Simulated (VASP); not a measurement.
Write the native input for VASP 6.6.1 that does the following.

- Task: single point
- Functional: PBEsol
- Potentials or basis: VASP PAW PBE potentials, release 64 (Mg, Sn_d, Sb)
- Cutoff: 600 eV
- k mesh: 6 × 6 × 4
- Occupations: fermi-dirac, width 0.02 eV
- Spin: no spin polarisation
- Dipole correction: no
- Further INCAR settings: ALGO = Normal; EDIFF = 1e-06; NBANDS = 21

The structure of MgSnSb2 lies in POSCAR:

```
MgSnSb2
1.0
    4.6224522459      0.0000000000      0.0000000000
   -2.3112261229      4.0031610727      0.0000000000
    0.0000000000      0.0000000000      7.4218094874
Mg Sn Sb
1 1 2
Direct
    0.3333333333      0.6666666667     -0.0321814799
    0.6666666667      0.3333333333      0.5234187572
    0.3333333333      0.6666666667      0.3626307922
    0.6666666667      0.3333333333      0.8961319305
```

These files were run (other wordings do the same):

INCAR

```
PREC = Accurate
ENCUT = 600
EDIFF = 1E-6
ISMEAR = -1
SIGMA = 0.02
LREAL = False
LASPH = True
NELM = 120
ALGO = Normal
ISIF = 2
LWAVE = False
LCHARG = False
GGA = PS
NBANDS = 21
GGA_COMPAT = False
```

KPOINTS

```
Automatic mesh
0
Gamma
  6 6 4
```

Potentials or basis: VASP PAW PBE potentials, release 64 (Mg, Sn_d, Sb).

Run with:

```bash
$ cat potpaw_PBE.64/Mg/POTCAR potpaw_PBE.64/Sn_d/POTCAR potpaw_PBE.64/Sb/POTCAR > POTCAR
$ mpirun -np 1 vasp_std > vasp.out
```

Results of the run:

- Pressure: 0.1 GPa
- Largest force: 0.023 eV/Å
- Band gap on the k mesh: zero (bands 13 and 14 overlap by 0.24 eV)

Caveat: the PAW data sets were made with another functional, which shifts forces and pressure a little; spin-orbit coupling is left out, which moves the levels of the heavy elements.

It took 38 s on 1 thread of Intel(R) Xeon(R) 6975P-C (Granite Rapids), with other jobs on the host, peak memory 0.35 GiB.
